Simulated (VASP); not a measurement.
Input of a VASP 6.6.1 run:

Contents of INCAR:

```
SYSTEM = GaAs
PREC = Accurate
ENCUT = 510
EDIFF = 1E-6
ISMEAR = -1
SIGMA = 0.02
LREAL = .False.
LASPH = .True.
NELM = 120
ALGO = Normal
ISIF = 2
LWAVE = .False.
LCHARG = .False.
GGA = PE
NBANDS = 21
GGA_COMPAT = .False.
```

KPOINTS

```
regular mesh
0
Gamma
  8 8 8
  0 0 0
```

The input POSCAR:

```
GaAs
1.0
   -0.1050533147      2.8413551846      2.8413551846
    2.8413551846     -0.1050533147      2.8413551846
    2.8413551846      2.8413551846     -0.1050533147
Ga As
1 1
Direct
   -0.0021806234     -0.0021806234     -0.0021806234
    0.2521806234      0.2521806234      0.2521806234
```

Potentials or basis: VASP PAW PBE potentials, release 64 (Ga_d, As_d).

Launch:

```sh
$ cat potpaw_PBE.64/Ga_d/POTCAR potpaw_PBE.64/As_d/POTCAR > POTCAR
$ mpirun -np 1 vasp_std > vasp.out
```

Task: Predict the pressure.

Result: -1.0 GPa.

Task: What does it give for the band gap on the k mesh?

Result: 0.31 eV (least direct gap 0.36 eV).

Task: What does it give for the largest force?

Result: 0.054 eV/Å.

Forces in eV/Å, atoms in the order of the input:
```
Ga  -0.031 -0.031 -0.031
As   0.031  0.031  0.031
```

Caveat: the cell differs from its parent crystal (epitaxial 111 strain +4.0%); semilocal functionals underestimate gaps, and a narrow one can read as zero. A k mesh can miss the band edges.

Timing: the PBE single point behind this (2 atoms in its input) took 84 s (wall time) on one MPI rank of AMD EPYC 7R43 (Zen 3). The host was shared, so the time is rough.
